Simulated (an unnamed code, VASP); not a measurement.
## Two plane-wave programs on Tl2Zn

```
Zn Tl
1.0
     3.34458    0.00000    0.00000
    -1.67229    2.89650    0.00000
     0.00000    0.00000    8.87801
Zn Tl
1 2
Direct
  0.00000 0.00000 0.50000
  0.00000 0.00000 0.18050
  0.00000 0.00000 0.81950
```

Alike in both runs: functional PBE; k mesh 6 × 6 × 3; occupations gaussian, width 0.2 eV; no spin polarisation.

The unnamed code relaxed the structure, and its values are those at the end. VASP's run is a single point on that final structure, the one shown.

|  | VASP | unnamed code |
| --- | --- | --- |
| version | VASP 6.6.1 | unnamed code |
| potentials or method | VASP PAW PBE potentials, release 64 (Zn, Tl_d) | scalar-relativistic, plane waves, PAW |
| plane-wave cutoff (eV) | 500 | 420 |
| valence electrons in the cell | 38 | 38 |

|  | VASP | unnamed code | unnamed code less VASP |
| --- | --- | --- | --- |
| gap on the k mesh at the Fermi level (eV) | none | none | - |
| pressure (GPa) | 0.4 | 0.4 | +0.01 |
| rms of the force components (eV/Å) | 0.026 | 0.024 | -0.0019 |

A gap of «none» marks a metal or a gap that the smearing closes. The functional is the same, so the differences come from potentials, cutoffs and numerics.

The k mesh is coarse, so the values compare programs but aren't converged. Neither program's run includes spin-orbit coupling.

Time and hardware:

- unnamed code: 4 s of wall time on 1 thread of an Intel Xeon 6975P-C (Granite Rapids), started by `dft run input.yaml --threads 1 --pin off --max-ram 2560MiB --backend cpu --events-out ev --progress --plain --runs-dir out`.

Each time is that of a single run on a host shared with other jobs, which can slow it. The unnamed code's time covers its whole relaxation, of 4 steps. The unnamed code was a development build.
